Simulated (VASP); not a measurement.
Cl, 12 atoms in the cell. Symmetry: R-3m, No. 166, trigonal system. Conventional cell: a = 7.150 Å, b = 7.150 Å, c = 23.811 Å, α = 90.00°, β = 90.00°, γ = 120.00°. Within 2.7 Å of Cl (site symmetry m) lie 1 Cl at 2.01 Å. Within 3.4 Å of Cl (site symmetry m) lie 5 Cl at 2.61 to 2.93 Å. 

```yaml
Program: VASP 6.6.1
Task: single point
Functional: PBEsol
Potentials_or_basis: VASP PAW PBE potentials, release 64 (Cl)
Cutoff: 500 eV
k_mesh: 6 × 6 × 6
Occupations: gaussian, width 0.1 eV
Spin: no spin polarisation
Dipole_correction: no
Further_INCAR_settings: ALGO = Normal; EDIFF = 1e-06; NBANDS = 54
```

Potentials or basis: VASP PAW PBE potentials, release 64 (Cl).

Command:

```sh
$ cat potpaw_PBE.64/Cl/POTCAR > POTCAR
$ mpirun -np 1 vasp_std > vasp.out
```

Hardware: 1 thread of Oxide Virtual Turin-like Processor, with other jobs on the host.

Q: Estimate the wall time of this run.

A: It took 42 min on 1 thread of Oxide Virtual Turin-like Processor, on a shared host, peak memory 0.8 GiB. Counts: scf iterations 20, k points 32.
